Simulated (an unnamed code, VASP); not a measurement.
# InSb: VASP beside the unnamed code

```xyz
2
Lattice="-0.0175 3.2623 3.2948 3.2623 -0.0175 3.2948 3.2449 3.2449 0.0000" Properties=species:S:1:pos:R:3 pbc="T T T"
In    0.0000    0.0000   -0.0058
Sb    1.6224    1.6224    1.6532
```

Alike in both runs: task single point; functional r2SCAN; k mesh 10 × 10 × 10; occupations gaussian, width 0.01 eV; no spin polarisation.

|  | VASP | unnamed code |
| --- | --- | --- |
| version | VASP 6.6.1 | unnamed code |
| potentials or method | VASP PAW PBE potentials, release 64 (In_d, Sb) | scalar-relativistic, plane waves, PAW |
| plane-wave cutoff (eV) | 550 | 500 |
| valence electrons in the cell | 18 | 28 |

|  | VASP | unnamed code | unnamed code less VASP |
| --- | --- | --- | --- |
| gap on the k mesh at the Fermi level (eV) | none | none | - |
| least direct gap on the mesh (eV) | 0.00 | 0.00 | -0.002 |

VASP's potentials were made for PBE, not for r2SCAN. A gap of «none» marks a metal or a gap that the smearing closes. VASP's potentials hold 18 valence electrons a cell and the unnamed code's 28, so a difference there can come from the potentials and not from the codes.

Neither program's run includes spin-orbit coupling.

A gap of «none» marks a metal or a gap under the smearing width.

Cost of the runs:

- unnamed code: 17 s of wall time on 4 threads of an Arm Neoverse V1, started by `dft run input.yaml --threads 4 --pin off --max-ram 8192MiB --backend cpu --events-out ev --progress --plain --runs-dir out`.

Each time is that of a single run on a shared host, so it is rough. A time includes anything else that the run computed. The unnamed code was a development build.
